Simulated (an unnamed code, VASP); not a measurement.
**Two plane-wave programs on HfS2**

File INCAR:

```
PREC = Accurate ; ENCUT = 500
EDIFF = 1E-7 ; ISMEAR = 0
SIGMA = 0.02 ; LREAL = F
LASPH = T ; NELM = 120
ALGO = Normal ; ISIF = 3
LWAVE = F ; LCHARG = F
GGA = PS ; IBRION = 2
NSW = 80 ; EDIFFG = -0.015
GGA_COMPAT = F ; NELMIN = 4
KPAR = 4
```

Contents of KPOINTS:

```
Automatic mesh
0
Gamma
  6 6 6
```

The input POSCAR:

```
HfS2
1.0
    0.0000000000      0.0000000000     -5.9322072272
   -3.5937429762      6.2245454242      0.0000000000
    7.1874859524     -0.0000000001      0.0000000000
Hf S
4 8
Direct
    0.0000000000      0.5000000000      0.5000000000
    0.0000000000      0.0000000000      0.5000000000
    0.0000000000      0.5000000000      0.0000000000
    0.0000000000      0.0000000000      0.0000000000
    0.2441100835      0.1666666667      0.3333333333
    0.2441100835      0.6666666667      0.3333333333
    0.2441100835      0.1666666667      0.8333333333
    0.2441100835      0.6666666667      0.8333333333
    0.7558899165      0.3333333333      0.1666666667
    0.7558899165      0.8333333333      0.1666666667
    0.7558899165      0.3333333333      0.6666666667
    0.7558899165      0.8333333333      0.6666666667
```

Input for the unnamed code:

```yaml
crystal:
  lattice:
    - [0.0, 0.0, -5.9322072272]
    - [-3.5937429762, 6.2245454242, 0.0]
    - [7.1874859524, -1.0e-10, 0.0]
  atoms:
    - { symbol: Hf, position: [0.0, 0.5, 0.5] }
    - { symbol: Hf, position: [0.0, 0.0, 0.5] }
    - { symbol: Hf, position: [0.0, 0.5, 0.0] }
    - { symbol: Hf, position: [0.0, 0.0, 0.0] }
    - { symbol: S, position: [0.2441100835, 0.1666666667, 0.3333333333] }
    - { symbol: S, position: [0.2441100835, 0.6666666667, 0.3333333333] }
    - { symbol: S, position: [0.2441100835, 0.1666666667, 0.8333333333] }
    - { symbol: S, position: [0.2441100835, 0.6666666667, 0.8333333333] }
    - { symbol: S, position: [0.7558899165, 0.3333333333, 0.1666666667] }
    - { symbol: S, position: [0.7558899165, 0.8333333333, 0.1666666667] }
    - { symbol: S, position: [0.7558899165, 0.3333333333, 0.6666666667] }
    - { symbol: S, position: [0.7558899165, 0.8333333333, 0.6666666667] }
basis:
  ecutwfc: 420
kpoints:
  mp_grid: { grid: [6, 6, 6] }
hamiltonian:
  xc: pbesol
scf:
  occupations: { method: gaussian, width: 0.02 }
output:
  forces: true
  stress: true
  eigenvalues: true
relax:
  adjacent_minimum: "off"
  f_tol: 0.015
  max_steps: 60
  cell: { stress_tol: 0.15 }
```

Alike in both runs: task relaxation of cell and atoms; functional PBEsol; k mesh 6 × 6 × 6; occupations gaussian, width 0.02 eV; no spin polarisation.

```csv
,VASP,unnamed code
version,VASP 6.6.1,unnamed code
potentials or method,"VASP PAW PBE potentials, release 64 (Hf_pv, S)","scalar-relativistic, plane waves, PAW"
plane-wave cutoff (eV),500,420
valence electrons in the cell,88,152
```

|  | VASP | unnamed code | unnamed code less VASP |
| --- | --- | --- | --- |
| gap on the k mesh at the Fermi level, each at its own relaxed structure (eV) | 0.95 | 0.92 | -0.022 |
| relaxed volume (Å³/atom) | 22.03 | 22.12 | +0.084 |
| relaxed length of the cell vector where the two differ most in proportion (Å) | 7.177 | 7.187 | +0.0105 |

VASP's potentials were made for PBE, not for PBEsol. VASP's potentials hold 88 valence electrons a cell and the unnamed code's 152, so a difference there can come from the potentials and not from the codes.

Spin-orbit coupling is off throughout.

Time and hardware:

|  | unnamed code | VASP |
| --- | --- | --- |
| wall time | 65 s | not given |
| run on | 2 threads | 4 cores (one MPI rank each) |
| processor | Arm Neoverse V1 | virtual AMD Turin |
| launch command | `dft run input.yaml --threads 2 --pin off --max-ram 5120MiB --backend cpu --events-out ev --progress --plain --runs-dir out` | `mpirun -np 4 vasp_std > vasp.out` |

Each time is that of a single run on a shared host, so it is rough. The unnamed code's time covers its whole relaxation, of 2 steps. The unnamed code was a development build.
